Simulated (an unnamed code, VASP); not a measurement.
**Two plane-wave programs on SiSeS**

```
Si S Se
1.0
     3.37494    0.00000    0.00000
    -1.68747    2.92278    0.00000
     0.00000    0.00000   23.02085
Si S Se
2 2 2
Direct
  0.00000 0.00000 0.25876
  0.88889 0.11111 0.57791
  0.33333 0.66667 0.31538
  0.22222 0.77778 0.52129
  0.66667 0.33333 0.19547
  0.55556 0.44444 0.64119
```

Alike in both runs: task single point; functional PBE; dispersion D3(BJ); k mesh 9 × 9 × 1; occupations gaussian, width 0.05 eV; no spin polarisation.

```csv
,VASP,unnamed code
version,VASP 6.6.1,unnamed code
potentials or method,"VASP PAW PBE potentials, release 64 (Si, S, Se), cutoff 400 eV","scalar-relativistic, plane waves, PAW"
valence electrons in the cell,32,52
```

```csv
,VASP,unnamed code,unnamed code less VASP
gap on the k mesh at the Fermi level (eV),0.71,0.71,+0.004
least direct gap on the mesh (eV),1.46,1.47,+0.004
rms of the force components (eV/Å),0.018,0.012,-0.0054
```

VASP's potentials hold 32 valence electrons a cell and the unnamed code's 52, so a difference there can come from the potentials and not from the codes.

How long it took:

|  | VASP | unnamed code |
| --- | --- | --- |
| wall time | not given | 43 s |
| run on | 1 core | 1 thread |
| processor | AMD EPYC 7R13 (Zen 3) | Intel Xeon at 2.5 GHz (Skylake/Cascade Lake) |
| launch command | `mpirun -np 1 vasp_std > vasp.out` | `dft run input.yaml --threads 1 --pin off --max-ram 3072MiB --backend cpu --events-out ev --progress --plain --runs-dir out` |

Each run was timed once on a host shared with other jobs, which can slow it. A run may also have computed things that aren't shown. The unnamed code was a development build.
